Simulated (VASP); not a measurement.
**VRe3F: single point with PBE**

Crystal: VRe3F.

```
CELL_PARAMETERS angstrom
4.14756 0.00000 0.00000
0.00000 4.14756 0.00000
0.00000 0.00000 4.14756
ATOMIC_POSITIONS crystal
V 0.50000 0.50000 0.50000
Re 0.00000 0.50000 0.00000
Re 0.50000 0.00000 0.00000
Re 0.00000 0.00000 0.50000
F 0.00000 0.00000 0.00000
```

The cell was built from a structure type or drawn by symmetry, and may not be a known phase.

```yaml
Program: VASP 6.6.1
Task: single point
Functional: PBE
Potentials_or_basis: VASP PAW PBE potentials, release 64 (V_sv, Re_sv_GW, F)
Cutoff: 600 eV
k_mesh: 10 × 10 × 10
Occupations: gaussian, width 0.1 eV
Spin: no spin polarisation
```

The pressure is -0.4 GPa and the band gap on the k mesh is zero (an odd number of electrons rules out a gap without spin polarisation).

Levels at points of the mesh, in eV from the Fermi level:
```tsv
k point	band 29	band 30	band 31	band 32	band 33	band 34	band 35	band 36	band 37	band 38
(0.00, 0.00, 0.00)	-1.26	-0.86	0.00	0.00	1.82	1.82	2.57	2.57	2.57	2.74
(0.50, 0.00, 0.00)	-1.55	-1.27	-0.45	-0.10	-0.10	-0.05	0.50	0.54	0.57	0.57
(0.50, 0.50, 0.00)	-2.13	-1.68	-1.07	-0.33	-0.01	-0.01	0.57	0.74	0.74	0.88
(0.50, 0.50, 0.50)	-0.66	-0.18	-0.18	-0.18	0.69	0.69	0.69	2.38	2.38	2.42
```

It took 2 min on 1 thread of Intel(R) Xeon(R) 6975P-C (Granite Rapids), with other jobs on the host, peak memory 0.32 GiB.

Caveat: spin-orbit coupling is left out, which moves the levels of the heavy elements; an odd number of electrons without spin polarisation forces a metal; a magnetic or distorted state may lie lower; the run has no spin polarisation. With open d or f shells a metallic result of PBE can be an artefact of self-interaction; +U or a hybrid may open a gap.
